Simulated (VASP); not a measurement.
# Si3N4 in VASP: a series of runs

Runs on Si3N4. Level: LDA. Tasks: single point.

All numbers are computed with VASP 6.6.1; they aren't measurements. Logs are shortened: lines on timing, memory, paths and dates and some standing lists are left out, and cuts for length are marked.

**1. The cell of the first run**

It takes space group P6_3 (No. 173, hexagonal). The conventional cell has a = 7.602 Å, b = 7.602 Å, c = 2.906 Å, α = 90.00°, β = 90.00°, γ = 120.00°. Si (site symmetry 1) has 4 N at 1.73 to 1.75 Å within 2.3 Å. Within 2.3 Å of N (site symmetry 1) lie 3 Si at 1.73 to 1.75 Å. N (site symmetry 3) has 3 Si at 1.73 Å within 2.3 Å.

**2. Single point, LDA**

INCAR reads:

```
SYSTEM = Si3N4
ALGO     = Normal         ! electronic algorithm
EDIFF    = 1E-6           ! SCF threshold, eV
ENCUT    = 520            ! plane-wave cutoff, eV
ISIF     = 2              ! what is computed and relaxed
ISMEAR   = 0              ! smearing method
LASPH    = .True.         ! aspherical terms in the spheres
LCHARG   = .True.         ! write CHGCAR
LELF     = .True.         ! ELF
LREAL    = .False.        ! projectors in reciprocal space
LVHAR    = .True.       
LWAVE    = .False.        ! write WAVECAR
NBANDS   = 45             ! bands
NELM     = 80             ! most SCF steps
PREC     = Accurate       ! precision mode
SIGMA    = 0.1            ! smearing width, eV
```

KPOINTS reads:

```
k-points
0
Gamma
  3 3 6
  0 0 0
```

POSCAR reads:

```
Si3N4
1.0
    7.6020000000      0.0000000000      0.0000000000
   -3.8010000000      6.5835251196      0.0000000000
    0.0000000000      0.0000000000      2.9060000000
Si N
6 8
Direct
    0.7684700000      0.1745300000      0.2500000000
    0.5939400000      0.7684700000      0.7500000000
    0.8254700000      0.5939400000      0.2500000000
    0.2315300000      0.8254700000      0.7500000000
    0.4060600000      0.2315300000      0.2500000000
    0.1745300000      0.4060600000      0.7500000000
    0.0305400000      0.3302300000      0.2459000000
    0.7003100000      0.0305400000      0.7459000000
    0.6697700000      0.7003100000      0.2459000000
    0.9694600000      0.6697700000      0.7459000000
    0.2996900000      0.9694600000      0.2459000000
    0.3302300000      0.2996900000      0.7459000000
    0.6666666667      0.3333333333      0.2502000000
    0.3333333333      0.6666666667      0.7502000000
```

Potentials or basis: VASP PAW LDA potentials, release 64 (Si, N).

The run is started by

```
cat potpaw_LDA.64/Si/POTCAR potpaw_LDA.64/N/POTCAR > POTCAR
mpirun -np 1 vasp_std > vasp.out
```

OUTCAR:

```text
SYSTEM = Si3N4
   EDIFF = 1E-6
   ENCUT = 520
   ISIF = 2
   ISMEAR = 0
   LASPH = .True.
   LREAL = .False.
   NELM = 80
   PREC = Accurate

 ion  position               nearest neighbor table
   1  0.768  0.175  0.250-   8 1.73  13 1.73   7 1.74   8 1.75   5 3.00   3 3.00   6 3.05   6 3.05
                             2 3.05   2 3.05
   2  0.594  0.768  0.750-   9 1.73  14 1.73   8 1.74   9 1.75   4 3.00   6 3.00   3 3.05   3 3.05
                             1 3.05   1 3.05
   3  0.825  0.594  0.250-  10 1.73  13 1.73   9 1.74  10 1.75   5 3.00   1 3.00   2 3.05   2 3.05
                             4 3.05   4 3.05
   4  0.232  0.825  0.750-  11 1.73  14 1.73  10 1.74  11 1.75   2 3.00   6 3.00   3 3.05   3 3.05
                             5 3.05   5 3.05
   5  0.406  0.232  0.250-  12 1.73  13 1.73  11 1.74  12 1.75   1 3.00   3 3.00   6 3.05   6 3.05
                             4 3.05   4 3.05
   6  0.175  0.406  0.750-   7 1.73  14 1.73  12 1.74   7 1.75   2 3.00   4 3.00   5 3.05   5 3.05
                             1 3.05   1 3.05
   7  0.031  0.330  0.246-   6 1.73   1 1.74   6 1.75
   8  0.700  0.031  0.746-   1 1.73   2 1.74   1 1.75
   9  0.670  0.700  0.246-   2 1.73   3 1.74   2 1.75
  10  0.969  0.670  0.746-   3 1.73   4 1.74   3 1.75
  11  0.300  0.969  0.246-   4 1.73   5 1.74   4 1.75
  12  0.330  0.300  0.746-   5 1.73   6 1.74   5 1.75
  13  0.667  0.333  0.250-   1 1.73   3 1.73   5 1.73
  14  0.333  0.667  0.750-   4 1.73   6 1.73   2 1.73

  LATTYP: Found a hexagonal cell.
 ALAT       =     7.6020000000
 C/A-ratio  =     0.3822678243

  Lattice vectors:

 A1 = (   7.6020000000,   0.0000000000,   0.0000000000)
 A2 = (  -3.8010000000,   6.5835251196,   0.0000000000)
 A3 = (   0.0000000000,   0.0000000000,   2.9060000000)

Analysis of symmetry for initial positions (statically):
=====================================================================
 Subroutine PRICEL returns:
 Original cell was already a primitive cell.

 Routine SETGRP: Setting up the symmetry group for a
 hexagonal supercell.

 Subroutine GETGRP returns: Found  6 space group operations
 (whereof  3 operations were pure point group operations)
 out of a pool of 24 trial point group operations.

The static configuration has the point symmetry C_3 .
 The point group associated with its full space group is C_6 .

Analysis of symmetry for dynamics (positions and initial velocities):
=====================================================================
 Subroutine PRICEL returns:
 Original cell was already a primitive cell.

 Routine SETGRP: Setting up the symmetry group for a
 hexagonal supercell.

 Subroutine GETGRP returns: Found  6 space group operations
 (whereof  3 operations were pure point group operations)
 out of a pool of 24 trial point group operations.

The dynamic configuration has the point symmetry C_3 .
 The point group associated with its full space group is C_6 .

 Subroutine INISYM returns: Found  6 space group operations
 (whereof  3 operations are pure point group operations),
 and found     1 'primitive' translations

----------------------------------------------------------------------------------------

                                     Primitive cell

  volume of cell :     145.4394

  direct lattice vectors                    reciprocal lattice vectors
     7.602000000  0.000000000  0.000000000     0.131544330  0.075947155  0.000000000
    -3.801000000  6.583525120  0.000000000     0.000000000  0.151894309  0.000000000
     0.000000000  0.000000000  2.906000000     0.000000000  0.000000000  0.344115623

  length of vectors
     7.602000000  7.602000000  2.906000000     0.151894309  0.151894309  0.344115623

  position of ions in fractional coordinates (direct lattice)
     0.768470000  0.174530000  0.250000000
     0.593940000  0.768470000  0.750000000
     0.825470000  0.593940000  0.250000000
     0.231530000  0.825470000  0.750000000
     0.406060000  0.231530000  0.250000000
     0.174530000  0.406060000  0.750000000
     0.030540000  0.330230000  0.245900000
     0.700310000  0.030540000  0.745900000
     0.669770000  0.700310000  0.245900000
     0.969460000  0.669770000  0.745900000
     0.299690000  0.969460000  0.245900000
     0.330230000  0.299690000  0.745900000
     0.666666667  0.333333333  0.250200000
     0.333333333  0.666666667  0.750200000

  ion indices of the primitive-cell ions
   primitive index   ion index
                 1           1
                 2           2
                 3           3
                 4           4
                 5           5
                 6           6
                 7           7
                 8           8
                 9           9
                10          10
                11          11
                12          12
                13          13
                14          14

----------------------------------------------------------------------------------------

 KPOINTS: k-points

Automatic generation of k-mesh.
 Grid dimensions read from file:
 generate k-points for:    3    3    6

 Generating k-lattice:

  Cartesian coordinates                     Fractional coordinates (reciprocal lattice)
     0.043848110  0.025315718  0.000000000     0.333333333  0.000000000  0.000000000
     0.000000000  0.050631436  0.000000000     0.000000000  0.333333333  0.000000000
     0.000000000  0.000000000  0.057352604     0.000000000  0.000000000  0.166666667

  Length of vectors
     0.050631436  0.050631436  0.057352604

  Shift w.r.t. Gamma in fractional coordinates (k-lattice)
     0.000000000  0.000000000  0.000000000

 Subroutine IBZKPT returns following result:
 ===========================================

 Found     12 irreducible k-points:

 Following reciprocal coordinates:
            Coordinates               Weight
  0.000000  0.000000  0.000000      1.000000
  0.333333  0.000000  0.000000      6.000000
  0.333333  0.333333  0.000000      2.000000
  0.000000  0.000000  0.166667      2.000000
  0.333333  0.000000  0.166667     12.000000
  0.333333  0.333333  0.166667      4.000000
  0.000000  0.000000  0.333333      2.000000
  0.333333  0.000000  0.333333     12.000000
  0.333333  0.333333  0.333333      4.000000
  0.000000  0.000000  0.500000      1.000000
  0.333333  0.000000  0.500000      6.000000
  0.333333  0.333333  0.500000      2.000000
   k-points           NKPTS =     12   k-points in BZ     NKDIM =     12   number of bands    NBANDS=     45
   number of dos      NEDOS =    301   number of ions     NIONS =     14
   total plane-waves  NPLWV =  86400
   dimension x,y,z NGX =    60 NGY =   60 NGZ =   24
   dimension x,y,z NGXF=   120 NGYF=  120 NGZF=   48
   ions per type =               6   8
   NGX,Y,Z   is equivalent  to a cutoff of  13.12, 13.12, 13.73 a.u.
   NGXF,Y,Z  is equivalent  to a cutoff of  26.24, 26.24, 27.46 a.u.
 SYSTEM =  Si3N4
   PREC   = accura    normal or accurate (medium, high low for compatibility)
   ISTART =      0    job   : 0-new  1-cont  2-samecut
   ICHARG =      2    charge: 1-file 2-atom 10-const
   ISPIN  =      1    spin polarized calculation?
   LNONCOLLINEAR =      F non collinear calculations
   LSORBIT =      F    spin-orbit coupling
   LASPH  =      T    aspherical Exc in radial PAW
   ENCUT  =  520.0 eV  38.22 Ry    6.18 a.u.  14.13 14.13  5.40*2*pi/ulx,y,z
   NELM   =     80;   NELMIN=  2; NELMDL= -5     # of ELM steps
   EDIFF  = 0.1E-05   stopping-criterion for ELM
   LREAL  =      F    real-space projection
   EDIFFG = 0.1E-04   stopping-criterion for IOM
   NSW    =      0    number of steps for IOM
   IBRION =     -1    ionic relax: 0-MD 1-quasi-New 2-CG
   NFREE  =      0    steps in history (QN), initial steepest desc. (CG)
   ISIF   =      2    stress and relaxation
   ISYM   =      2    0-nonsym 1-usesym 2-fastsym
   POTIM  = 0.5000    time-step for ionic-motion
   TEBEG  =    0.0;   TEEND  =   0.0 temperature during run
   PSTRESS=    0.0 pullay stress
   NELECT =      64.0000    total number of electrons
   NUPDOWN=      -1.0000    fix difference up-down
   EMIN   =  10.00;   EMAX   =-10.00  energy-range for DOS
   EFERMI =   0.00;   METHOD = LEGACY
   ISMEAR =     0;   SIGMA  =   0.10  broadening in eV -4-tet -1-fermi 0-gaus
   EFERMI_NEDOS =   21; number of points for ismear=-14 and -15
   IALGO  =     38    algorithm
   IMIX   =      4    mixing-type and parameters
     AMIX     =   0.40;   BMIX     =  1.00
     AMIX_MAG =   1.60;   BMIX_MAG =  1.00
  volume/ion in A,a.u.               =      10.39        70.11
  Fermi-wavevector in a.u.,A,eV,Ry     =   1.245205  2.353096 21.096314  1.550535
  Thomas-Fermi vector in A             =   2.379438
   LORBIT       =      0    0 simple, 1 ext, 2 COOP (PROOUT), +10 PAW based schemes
   GGA     = CA    functional components
   LHFCALC =     F    Hartree Fock is set to
   AEXX    =    0.0000 exact exchange contribution
   IVDW    =     0    specifies the selected vdW correction
   LEPSILON=     F    determine dielectric tensor
   LRPA    =     F    only Hartree local field effects (RPA)
 non-spin polarized calculation
 Gauss-broadening in eV      SIGMA  =   0.10
  energy-cutoff  :      520.00
  volume of cell :      145.44
 maximum number of plane-waves:      3965
 NGX is ok and might be reduce to    60

 number of electron      63.9999998 magnetization

 Free energy of the ion-electron system (eV)
  ---------------------------------------------------
  ext. energy  EPLUGINS =         0.00000000
  ---------------------------------------------------
  free energy    TOTEN  =      -126.51217759 eV

  energy without entropy =     -126.51217759  energy(sigma->0) =     -126.51217759

 E-fermi :   7.1147     XC(G=0): -11.1790

 val. band max:        6.6468874036   @ k =   0.0000   0.0000   0.1667
 cond. band min:      10.7781131084   @ k =   0.0000   0.0000   0.0000
 fundamental gap:      4.1312257047
 Fermi energy:         7.1146850788

 k-point     1 :       0.0000    0.0000    0.0000
  band No.  band energies     occupation
      1     -11.4619      2.00000
      2      -9.9662      2.00000
      3      -9.9662      2.00000
      4      -9.3234      2.00000
      5      -9.1889      2.00000
      6      -9.1889      2.00000
[... 36 lines left out ...]
     43      15.0404      0.00000
     44      16.0092      0.00000

 k-point     2 :       0.3333    0.0000    0.0000
  band No.  band energies     occupation
      1     -11.2218      2.00000
      2     -10.5224      2.00000
      3     -10.1085      2.00000
      4      -9.6910      2.00000
      5      -8.8513      2.00000
      6      -8.3667      2.00000
[... 462 lines left out ...]
 k-point    12 :       0.3333    0.3333    0.5000
  band No.  band energies     occupation
      1      -8.8624      2.00000
      2      -8.8624      2.00000
      3      -8.2631      2.00000
      4      -8.2631      2.00000
      5      -8.2420      2.00000
      6      -8.2420      2.00000
[... 36 lines left out ...]
     43      14.0970      0.00000
     44      14.0970      0.00000
 [bands above 44 left out]

------------------------ aborting loop because EDIFF is reached ----------------------------------------

  FORCE on cell =-STRESS in cart. coord.  units (eV):
  Direction    XX          YY          ZZ          XY          YZ          ZX
  --------------------------------------------------------------------------------------
  -------------------------------------------------------------------------------------
  Total       -2.2943403     -2.2943403     -2.6780203     -0.0000000     -0.0000000      0.0000000
  in kB      -25.2747257    -25.2747257    -29.5013903     -0.0000001     -0.0000000      0.0000000
  external PRESSURE =     -26.6836139 kB  Pullay stress =       0.0000000 kB

 VOLUME and BASIS-vectors are now :
 -----------------------------------------------------------------------------
  energy-cutoff  :      520.00
  volume of cell :      145.44
      direct lattice vectors                 reciprocal lattice vectors
     7.602000000  0.000000000  0.000000000     0.131544330  0.075947155  0.000000000
    -3.801000000  6.583525120  0.000000000     0.000000000  0.151894309  0.000000000
     0.000000000  0.000000000  2.906000000     0.000000000  0.000000000  0.344115623

 POSITION                                       TOTAL-FORCE (eV/Angst)
 -----------------------------------------------------------------------------------
      5.17852      1.14902      0.72650        -0.036704      0.044892     -0.287444
      1.59418      5.05924      2.17950        -0.057230     -0.009341     -0.287444
      4.01766      3.91022      0.72650        -0.020526     -0.054233     -0.287444
     -1.37752      5.43450      2.17950         0.036704     -0.044892     -0.287444
      2.20682      1.52428      0.72650         0.057230      0.009341     -0.287444
     -0.21666      2.67331      2.17950         0.020526      0.054233     -0.287444
     -1.02304      2.17408      0.71459        -0.031615     -0.017054      0.291630
      5.20767      0.20106      2.16759        -0.001039     -0.035906      0.291630
      2.42971      4.61051      0.71459         0.030576     -0.018853      0.291630
      4.82404      4.40945      2.16759         0.031615      0.017054      0.291630
     -1.40667      6.38246      0.71459         0.001039      0.035906      0.291630
      1.37129      1.97302      2.16759        -0.030576      0.018853      0.291630
      3.80100      2.19451      0.72708         0.000000      0.000000     -0.012558
     -0.00000      4.38902      2.18008         0.000000      0.000000     -0.012558
 -----------------------------------------------------------------------------------
    total drift:                                0.000000      0.000000      0.001290

  FREE ENERGIE OF THE ION-ELECTRON SYSTEM (eV)
  ---------------------------------------------------
  free  energy   TOTEN  =      -126.5121775869 eV

  energy  without entropy=     -126.5121775869  energy(sigma->0) =     -126.51217759
```

It took 62 s on 1 thread of Intel Xeon Platinum 8259CL at 2.50GHz (Skylake/Cascade Lake), shared host; peak memory 0.24 GiB.

Results:

```yaml
Free_energy: -126.5122 eV
Pressure: -2.7 GPa
Largest_force: 0.294 eV/Å
Band_gap_on_the_k_mesh: 4.13 eV (least direct gap 4.34 eV)
```

Forces in eV/Å, atoms in the order of the input:
```
Si  -0.037  0.045 -0.287
Si  -0.057 -0.009 -0.287
Si  -0.021 -0.054 -0.287
Si   0.037 -0.045 -0.287
Si   0.057  0.009 -0.287
Si   0.021  0.054 -0.287
N   -0.032 -0.017  0.292
N   -0.001 -0.036  0.292
N    0.031 -0.019  0.292
N    0.032  0.017  0.292
N    0.001  0.036  0.292
N   -0.031  0.019  0.292
N    0.000  0.000 -0.013
N    0.000  0.000 -0.013
```

Stress tensor (GPa, compression positive):
```
-2.53  0.00  0.00
 0.00 -2.53  0.00
 0.00  0.00 -2.95
```

Levels at points of the mesh, in eV from the valence-band top:
```
           k point  band 29  band 30  band 31  band 32  band 33  band 34  band 35  band 36
(0.00, 0.00, 0.00)    -1.32    -0.48    -0.40    -0.20     4.13     4.61     4.74     4.74
(0.00, 0.00, 0.50)    -1.66    -1.66    -1.38    -1.38     4.52     4.52     4.55     4.55
```

A k mesh can miss the band edges.

**3. Single point, LDA**

This run uses another cell than the first one, of 10.26 Å³/atom.

INCAR reads:

```
SYSTEM = Si3N4
  PREC = Accurate
  ENCUT = 520
  EDIFF = 1E-7
  ISMEAR = 0
  SIGMA = 0.02
  LREAL = .False.
  LASPH = .True.
  NELM = 100
  ALGO = Normal
  ISIF = 2
  LWAVE = .False.
  LCHARG = .False.
  NBANDS = 45
```

KPOINTS reads:

```
regular mesh
0
Gamma
  6 6 8
  0 0 0
```

POSCAR reads:

```
Si3N4
1.0
    7.5735295544      0.0000000000      0.0000000000
   -3.7867647772      6.5588689904      0.0000000000
    0.0000000000      0.0000000000      2.8914214261
Si N
6 8
Direct
    0.7674680314      0.1738364114      0.2482732691
    0.5936316199      0.7674680314      0.7482732691
    0.8261635886      0.5936316199      0.2482732691
    0.2325319686      0.8261635886      0.7482732691
    0.4063683801      0.2325319686      0.2482732691
    0.1738364114      0.4063683801      0.7482732691
    0.0295172519      0.3301339736      0.2482738930
    0.6993832783      0.0295172519      0.7482738930
    0.6698660264      0.6993832783      0.2482738930
    0.9704827481      0.6698660264      0.7482738930
    0.3006167217      0.9704827481      0.2482738930
    0.3301339736      0.3006167217      0.7482738930
    0.6666666667      0.3333333333      0.2482585138
    0.3333333333      0.6666666667      0.7482585138
```

Potentials or basis: VASP PAW LDA potentials, release 64 (Si, N).

The run is started by

```
cat potpaw_LDA.64/Si/POTCAR potpaw_LDA.64/N/POTCAR > POTCAR
mpirun -np 1 vasp_std > vasp.out
```

Run time: 3.5 min. Hardware: 1 thread of Intel Xeon Platinum 8259CL at 2.50GHz (Skylake/Cascade Lake), shared host; peak memory 0.32 GiB.

Results (log left out):

| Property | Result |
| --- | --- |
| Free energy | -126.5378 eV |
| Pressure | 0.4 GPa |
| Largest force | 0.006 eV/Å |
| Band gap on the k mesh | 4.22 eV (least direct gap 4.41 eV) |

Forces in eV/Å, atoms in the order of the input:
```
Si   0.000 -0.001  0.000
Si   0.001  0.000  0.000
Si   0.001  0.001  0.000
Si   0.000  0.001  0.000
Si  -0.001  0.000  0.000
Si  -0.001 -0.001  0.000
N   -0.005 -0.003  0.000
N    0.000 -0.006  0.000
N    0.006 -0.003  0.000
N    0.005  0.003  0.000
N    0.000  0.006  0.000
N   -0.006  0.003  0.000
N    0.000  0.000  0.000
N    0.000  0.000  0.000
```

Levels at points of the mesh, in eV from the valence-band top:
| k point | band 30 | band 31 | band 32 | band 33 | band 34 | band 35 |
| --- | --- | --- | --- | --- | --- | --- |
| (0.00, 0.00, 0.00) | -0.47 | -0.37 | -0.19 | 4.22 | 4.70 | 4.86 |
| (0.50, 0.00, 0.00) | -0.78 | -0.33 | -0.25 | 4.56 | 4.65 | 4.79 |
| (0.00, 0.00, 0.50) | -1.66 | -1.40 | -1.40 | 4.58 | 4.58 | 4.58 |
| (0.50, 0.00, 0.50) | -1.53 | -1.08 | -1.08 | 4.69 | 4.69 | 5.73 |

A k mesh can miss the band edges. As with any semilocal functional, this LDA gap is likely too small.
